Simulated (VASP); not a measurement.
# Pt (Fm-3m) in VASP: single point with RPBE

Aim: the single point of Pt with RPBE.

All numbers are computed with VASP 6.6.1; they aren't measurements. Logs are shortened: lines on timing, memory, paths and dates and some standing lists are left out, and cuts for length are marked.

## (1) The cell of the first run

It takes space group Fm-3m (No. 225, cubic). Conventional cell: a = 3.994 Å, b = 3.994 Å, c = 3.994 Å, α = 90.00°, β = 90.00°, γ = 90.00°. Pt (site symmetry m-3m) has 12 Pt at 2.82 Å within 3.7 Å.

## (2) Single point, RPBE

File INCAR:

```
PREC     = Accurate       # precision mode
ENCUT    = 500            # plane-wave cutoff, eV
EDIFF    = 1E-6           # SCF threshold, eV
ISMEAR   = -1             # smearing method
SIGMA    = 0.1            # smearing width, eV
LREAL    = False          # projectors in reciprocal space
LASPH    = True           # aspherical terms in the spheres
NELM     = 120            # most SCF steps
ALGO     = Normal         # electronic algorithm
ISIF     = 2              # what is computed and relaxed
LWAVE    = False          # write WAVECAR
LCHARG   = False          # write CHGCAR
GGA      = RP             # functional
NBANDS   = 11             # bands
GGA_COMPAT= False
```

File KPOINTS:

```
Automatic mesh
0
Gamma
  14 14 14
```

File POSCAR:

```
Pt
1.0
    0.0000000000      1.9971308717      1.9971308717
    1.9971308717      0.0000000000      1.9971308717
    1.9971308717      1.9971308717      0.0000000000
Pt
1
Direct
    0.0000000000      0.0000000000      0.0000000000
```

Potentials or basis: VASP PAW PBE potentials, release 64 (Pt).

Launch:

```console
$ cat potpaw_PBE.64/Pt/POTCAR > POTCAR
$ mpirun -np 1 vasp_std > vasp.out
```

OUTCAR:

```text
PREC = Accurate
   ENCUT = 500
   EDIFF = 1E-6
   ISMEAR = -1
   LREAL = False
   LASPH = True
   NELM = 120
   ISIF = 2
   GGA = RP

 ion  position               nearest neighbor table
   1  0.000  0.000  0.000-

  LATTYP: Found a face centered cubic cell.
 ALAT       =     3.9942617434

  Lattice vectors:

 A1 = (   0.0000000000,   1.9971308717,   1.9971308717)
 A2 = (   1.9971308717,   0.0000000000,   1.9971308717)
 A3 = (   1.9971308717,   1.9971308717,   0.0000000000)

Analysis of symmetry for initial positions (statically):
=====================================================================
 Subroutine PRICEL returns:
 Original cell was already a primitive cell.

 Routine SETGRP: Setting up the symmetry group for a
 face centered cubic supercell.

 Subroutine GETGRP returns: Found 48 space group operations
 (whereof 48 operations were pure point group operations)
 out of a pool of 48 trial point group operations.

The static configuration has the point symmetry O_h .

Analysis of symmetry for dynamics (positions and initial velocities):
=====================================================================
 Subroutine PRICEL returns:
 Original cell was already a primitive cell.

 Routine SETGRP: Setting up the symmetry group for a
 face centered cubic supercell.

 Subroutine GETGRP returns: Found 48 space group operations
 (whereof 48 operations were pure point group operations)
 out of a pool of 48 trial point group operations.

The dynamic configuration has the point symmetry O_h .

 Subroutine INISYM returns: Found 48 space group operations
 (whereof 48 operations are pure point group operations),
 and found     1 'primitive' translations

----------------------------------------------------------------------------------------

                                     Primitive cell

  volume of cell :      15.9312

  direct lattice vectors                    reciprocal lattice vectors
     0.000000000  1.997130872  1.997130872    -0.250359156  0.250359156  0.250359156
     1.997130872  0.000000000  1.997130872     0.250359156 -0.250359156  0.250359156
     1.997130872  1.997130872  0.000000000     0.250359156  0.250359156 -0.250359156

  length of vectors
     2.824369565  2.824369565  2.824369565     0.433634779  0.433634779  0.433634779

  position of ions in fractional coordinates (direct lattice)
     0.000000000  0.000000000  0.000000000

  ion indices of the primitive-cell ions
   primitive index   ion index
                 1           1

----------------------------------------------------------------------------------------

 KPOINTS: Automatic mesh

Automatic generation of k-mesh.
 Grid dimensions read from file:
 generate k-points for:   14   14   14

 Generating k-lattice:

  Cartesian coordinates                     Fractional coordinates (reciprocal lattice)
    -0.017882797  0.017882797  0.017882797     0.071428571  0.000000000  0.000000000
     0.017882797 -0.017882797  0.017882797     0.000000000  0.071428571  0.000000000
     0.017882797  0.017882797 -0.017882797     0.000000000  0.000000000  0.071428571

  Length of vectors
     0.030973913  0.030973913  0.030973913

  Shift w.r.t. Gamma in fractional coordinates (k-lattice)
     0.000000000  0.000000000  0.000000000

 Subroutine IBZKPT returns following result:
 ===========================================

 Found    104 irreducible k-points:

 Following reciprocal coordinates:
            Coordinates               Weight
  0.000000  0.000000  0.000000      1.000000
  0.071429  0.000000  0.000000      8.000000
  0.142857  0.000000  0.000000      8.000000
  0.214286  0.000000  0.000000      8.000000
  0.285714  0.000000  0.000000      8.000000
  0.357143  0.000000  0.000000      8.000000
[... 16 lines left out ...]
  0.214286  0.142857  0.000000     24.000000
  0.285714  0.142857  0.000000     24.000000
 [... further k-points ...]
   k-points           NKPTS =    104   k-points in BZ     NKDIM =    104   number of bands    NBANDS=     11
   number of dos      NEDOS =    301   number of ions     NIONS =      1
   total plane-waves  NPLWV =  13824
   dimension x,y,z NGX =    24 NGY =   24 NGZ =   24
   dimension x,y,z NGXF=    48 NGYF=   48 NGZF=   48
   ions per type =               1
   NGX,Y,Z   is equivalent  to a cutoff of  14.13, 14.13, 14.13 a.u.
   NGXF,Y,Z  is equivalent  to a cutoff of  28.25, 28.25, 28.25 a.u.
 SYSTEM =  unknown system
   PREC   = accura    normal or accurate (medium, high low for compatibility)
   ISTART =      0    job   : 0-new  1-cont  2-samecut
   ICHARG =      2    charge: 1-file 2-atom 10-const
   ISPIN  =      1    spin polarized calculation?
   LNONCOLLINEAR =      F non collinear calculations
   LSORBIT =      F    spin-orbit coupling
   LASPH  =      T    aspherical Exc in radial PAW
   ENCUT  =  500.0 eV  36.75 Ry    6.06 a.u.   5.15  5.15  5.15*2*pi/ulx,y,z
   NELM   =    120;   NELMIN=  2; NELMDL= -5     # of ELM steps
   EDIFF  = 0.1E-05   stopping-criterion for ELM
   LREAL  =      F    real-space projection
   EDIFFG = 0.1E-04   stopping-criterion for IOM
   NSW    =      0    number of steps for IOM
   IBRION =     -1    ionic relax: 0-MD 1-quasi-New 2-CG
   NFREE  =      0    steps in history (QN), initial steepest desc. (CG)
   ISIF   =      2    stress and relaxation
   ISYM   =      2    0-nonsym 1-usesym 2-fastsym
   POTIM  = 0.5000    time-step for ionic-motion
   TEBEG  =    0.0;   TEEND  =   0.0 temperature during run
   PSTRESS=    0.0 pullay stress
   NELECT =      10.0000    total number of electrons
   NUPDOWN=      -1.0000    fix difference up-down
   EMIN   =  10.00;   EMAX   =-10.00  energy-range for DOS
   EFERMI =   0.00;   METHOD = LEGACY
   ISMEAR =    -1;   SIGMA  =   0.10  broadening in eV -4-tet -1-fermi 0-gaus
   EFERMI_NEDOS =   21; number of points for ismear=-14 and -15
   IALGO  =     38    algorithm
   IMIX   =      4    mixing-type and parameters
     AMIX     =   0.40;   BMIX     =  1.00
     AMIX_MAG =   1.60;   BMIX_MAG =  1.00
  volume/ion in A,a.u.               =      15.93       107.51
  Fermi-wavevector in a.u.,A,eV,Ry     =   1.401710  2.648849 26.732620  1.964792
  Thomas-Fermi vector in A             =   2.524545
   LORBIT       =      0    0 simple, 1 ext, 2 COOP (PROOUT), +10 PAW based schemes
   GGA     = RP    functional components
   LHFCALC =     F    Hartree Fock is set to
   AEXX    =    0.0000 exact exchange contribution
   IVDW    =     0    specifies the selected vdW correction
   LEPSILON=     F    determine dielectric tensor
   LRPA    =     F    only Hartree local field effects (RPA)
 non-spin polarized calculation
  energy-cutoff  :      500.00
  volume of cell :       15.93
 maximum number of plane-waves:       415
 NGX is ok and might be reduce to    24

 number of electron      10.0000001 magnetization

 Free energy of the ion-electron system (eV)
  ---------------------------------------------------
  ext. energy  EPLUGINS =         0.00000000
  ---------------------------------------------------
  free energy    TOTEN  =        -5.49426739 eV

  energy without entropy =       -5.43824622  energy(sigma->0) =       -5.46625680

 E-fermi :  10.3228     XC(G=0): -13.1025

 val. band max:       10.3110254787   @ k =   0.4286   0.1429   0.0000
 cond. band min:      10.3488159524   @ k =   0.5000   0.0000   0.0000
 fundamental gap:      0.0377904737
 Fermi energy:        10.3228468077

 k-point     1 :       0.0000    0.0000    0.0000
  band No.  band energies     occupation
      1       0.7457      2.00000
      2       6.8683      2.00000
      3       6.8683      2.00000
      4       6.8683      2.00000
      5       8.8254      2.00000
      6       8.8254      2.00000
      7      25.0799      0.00000
      8      29.7617      0.00000
      9      29.7617      0.00000
     10      29.7617      0.00000
     11      34.8963      0.00000

 k-point     2 :       0.0714    0.0000    0.0000
  band No.  band energies     occupation
      1       0.9398      2.00000
      2       6.7869      2.00000
      3       6.9426      2.00000
      4       6.9426      2.00000
      5       8.7862      2.00000
      6       8.7862      2.00000
      7      25.3666      0.00000
      8      28.7360      0.00000
      9      30.0478      0.00000
     10      30.0478      0.00000
     11      35.9358      0.00000

 k-point     3 :       0.1429    0.0000    0.0000
  band No.  band energies     occupation
      1       1.4934      2.00000
      2       6.6012      2.00000
      3       7.1153      2.00000
      4       7.1153      2.00000
      5       8.7299      2.00000
      6       8.7299      2.00000
      7      26.0538      0.00000
      8      26.8042      0.00000
      9      30.8560      0.00000
     10      30.8560      0.00000
     11      35.2965      0.00000

 k-point     4 :       0.2143    0.0000    0.0000
  band No.  band energies     occupation
      1       2.2930      2.00000
      2       6.4886      2.00000
      3       7.2265      2.00000
      4       7.2265      2.00000
      5       8.8352      2.00000
      6       8.8352      2.00000
      7      24.5289      0.00000
      8      26.6634      0.00000
      9      31.9737      0.00000
     10      31.9737      0.00000
     11      33.5422      0.00000
[... 239 lines left out ...]
 k-point    22 :       0.1429    0.1429    0.0000
  band No.  band energies     occupation
      1       1.7496      2.00000
      2       6.2753      2.00000
      3       7.3833      2.00000
      4       7.3833      2.00000
      5       8.1859      2.00000
      6       9.0801      1.99999
      7      26.5539      0.00000
      8      28.1145      0.00000
      9      29.4403      0.00000
     10      29.4403      0.00000
     11      36.7483      0.00000

 k-point    23 :       0.2143    0.1429    0.0000
  band No.  band energies     occupation
      1       2.3701      2.00000
      2       6.0250      2.00000
      3       7.4930      2.00000
      4       7.6232      2.00000
      5       8.1441      2.00000
      6       9.2296      1.99996
      7      26.5700      0.00000
      8      27.3266      0.00000
      9      29.1061      0.00000
     10      29.8807      0.00000
     11      34.2517      0.00000

 k-point    24 :       0.2857    0.1429    0.0000
  band No.  band energies     occupation
      1       3.1677      2.00000
      2       5.8963      2.00000
      3       7.1902      2.00000
      4       7.7176      2.00000
      5       8.7511      2.00000
      6       9.5301      1.99928
      7      24.1956      0.00000
      8      27.4477      0.00000
      9      28.6938      0.00000
     10      30.1890      0.00000
     11      33.8037      0.00000

 [... further k-points ...]

------------------------ aborting loop because EDIFF is reached ----------------------------------------

  FORCE on cell =-STRESS in cart. coord.  units (eV):
  Direction    XX          YY          ZZ          XY          YZ          ZX
  --------------------------------------------------------------------------------------
  -------------------------------------------------------------------------------------
  Total       -0.0465792     -0.0465792     -0.0465792      0.0000000      0.0000000      0.0000000
  in kB       -4.6843862     -4.6843862     -4.6843862      0.0000000      0.0000000      0.0000000
  external PRESSURE =      -4.6843862 kB  Pullay stress =       0.0000000 kB

 VOLUME and BASIS-vectors are now :
 -----------------------------------------------------------------------------
  energy-cutoff  :      500.00
  volume of cell :       15.93
      direct lattice vectors                 reciprocal lattice vectors
     0.000000000  1.997130872  1.997130872    -0.250359156  0.250359156  0.250359156
     1.997130872  0.000000000  1.997130872     0.250359156 -0.250359156  0.250359156
     1.997130872  1.997130872  0.000000000     0.250359156  0.250359156 -0.250359156

 POSITION                                       TOTAL-FORCE (eV/Angst)
 -----------------------------------------------------------------------------------
      0.00000      0.00000      0.00000         0.000000      0.000000      0.000000
 -----------------------------------------------------------------------------------
    total drift:                               -0.000000      0.000000      0.000000

  FREE ENERGIE OF THE ION-ELECTRON SYSTEM (eV)
  ---------------------------------------------------
  free  energy   TOTEN  =        -5.4942673910 eV

  energy  without entropy=       -5.4382462164  energy(sigma->0) =       -5.46625680
```

Run time: 13 s. Hardware: 1 thread of Intel Xeon 8481C, shared host; peak memory 0.15 GiB.

What came out:

```yaml
Free_energy: -5.4943 eV
Pressure: -0.5 GPa
Band_gap_on_the_k_mesh: zero (bands 5 and 6 overlap by 2.03 eV)
```

Caveat: the PAW data sets were made with another functional, which shifts forces and pressure a little; spin-orbit coupling is left out, which moves the levels of the heavy elements.

The gap in the log of VASP goes by the Fermi energy; the results here count the filled bands.